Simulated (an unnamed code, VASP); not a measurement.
LaTlO2: VASP beside the unnamed code

The input INCAR:

```
ALGO = Normal
EDIFF = 1E-6
ENCUT = 520
GGA = PE
ISIF = 2
ISMEAR = 0
LASPH = True
LCHARG = True
LELF = True
LREAL = False
LVHAR = True
LWAVE = False
NBANDS = 46
NELM = 60
PREC = Accurate
SIGMA = 0.01
```

The input KPOINTS:

```
k-points
0
Gamma
  6 6 4
```

POSCAR

```
LaTlO2
1.0
    3.8465041094      0.0000000000      0.0000000000
    0.0000000000      4.2080904064      0.0000000000
    0.0000000000      0.0000000000     10.8108583280
Tl O La
2 4 2
Direct
    0.0000000000      0.0000000000      0.8849813511
    0.5000000000      0.5000000000      0.1150186489
    0.0000000000      0.5000000000      0.7624884353
    0.5000000000      0.0000000000      0.2375115647
    0.0000000000      0.5000000000      0.4693710927
    0.5000000000      0.0000000000      0.5306289073
    0.0000000000      0.0000000000      0.3826520493
    0.5000000000      0.5000000000      0.6173479507
```

Input for the unnamed code:

```yaml
crystal:
  lattice:
    - [3.8465041094, 0.0, 0.0]
    - [0.0, 4.2080904064, 0.0]
    - [0.0, 0.0, 10.810858328]
  atoms:
    - { symbol: Tl, position: [0.0, 0.0, 0.8849813511] }
    - { symbol: O, position: [0.0, 0.5, 0.7624884353] }
    - { symbol: Tl, position: [0.5, 0.5, 0.1150186489] }
    - { symbol: O, position: [0.5, 0.0, 0.2375115647] }
    - { symbol: La, position: [0.0, 0.0, 0.3826520493] }
    - { symbol: O, position: [0.0, 0.5, 0.4693710927] }
    - { symbol: La, position: [0.5, 0.5, 0.6173479507] }
    - { symbol: O, position: [0.5, 0.0, 0.5306289073] }
kpoints:
  mp_grid: { grid: [6, 6, 4] }
  band_path:
    path:
      - [0.0, 0.0, 0.0]
      - [0.5, 0.0, 0.0]
      - [0.5, 0.5, 0.0]
      - [0.0, 0.5, 0.0]
      - [0.0, 0.0, 0.5]
      - [0.5, 0.0, 0.5]
      - [0.5, 0.5, 0.5]
      - [0.0, 0.5, 0.5]
      - [0.296875, 0.213542, 0.0]
    npoints: 1
hamiltonian:
  xc: pbe
scf:
  occupations: { method: fixed }
  n_extra_bands: 6
output:
  forces: true
  stress: true
  eigenvalues: true
```

Alike in both runs: task single point; functional PBE; k mesh 6 × 6 × 4; no spin polarisation.

|  | VASP | unnamed code |
| --- | --- | --- |
| version | VASP 6.6.1 | unnamed code |
| potentials or method | VASP PAW PBE potentials, release 64 (Tl_d, O, La) | plane waves, PAW |
| plane-wave cutoff (eV) | 520 | 420 |
| occupations | gaussian, width 0.01 eV | fixed |
| valence electrons in the cell | 72 | 72 |

The unnamed code gave:

- gap on the k mesh at the Fermi level (eV): 0.80
- pressure (GPa): 1.3
- rms of the force components (eV/Å): 0.045

**Question.** Which values does VASP return?

**Answer.** gap on the k mesh at the Fermi level (eV): 0.80; pressure (GPa): 1.2; rms of the force components (eV/Å): 0.051.

Spin-orbit coupling is off throughout.

Run times:

|  | VASP | unnamed code |
| --- | --- | --- |
| wall time | not given | 13 s |
| run on | 1 core | 2 threads |
| processor | AMD EPYC 7R43 (Zen 3) | Arm Neoverse V2 |
| launch command | `mpirun -np 1 vasp_std > vasp.out` | `dft run input.yaml --threads 2 --pin off --max-ram 3686MiB --backend cpu --events-out ev --progress --plain --runs-dir out` |

Each time is that of a single run on a host shared with other jobs, which can slow it. A time includes anything else that the run computed. The unnamed code was a development build.
